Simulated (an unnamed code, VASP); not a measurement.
**Pb: VASP beside the unnamed code**

```
Pb
1.0
    -1.97966    1.97966    1.93017
     1.97966   -1.97966    1.93017
     1.97966    1.97966   -1.93017
Pb
1
Direct
  0.00000 0.00000 0.00000
```

Change from the starting cell: strain +0.000 along x and y, -0.025 along z, atoms carried along.

Alike in both runs: task single point; functional LDA; k mesh 18 × 18 × 18; occupations gaussian, width 0.15 eV; no spin polarisation.

|  | VASP | unnamed code |
| --- | --- | --- |
| version | VASP 6.6.1 | unnamed code |
| potentials or method | VASP PAW LDA potentials, release 64 (Pb_d) | scalar-relativistic, plane waves, PAW |
| plane-wave cutoff (eV) | 520 | 420 |
| valence electrons in the cell | 14 | 14 |

VASP gave:

* gap on the k mesh at the Fermi level (eV): none
* pressure (GPa): -2.0
* traceless stress, the component that is largest in VASP (GPa): -0.37

Which values does the unnamed code return?

gap on the k mesh at the Fermi level (eV): none; pressure (GPa): -2.1; traceless stress, the component that is largest in VASP (GPa): -0.36.

LDA's correlation is that of Perdew and Zunger in VASP and of Perdew and Wang (1992) in the unnamed code. A gap of «none» marks a metal or a gap that the smearing closes.

Spin-orbit coupling is off throughout.
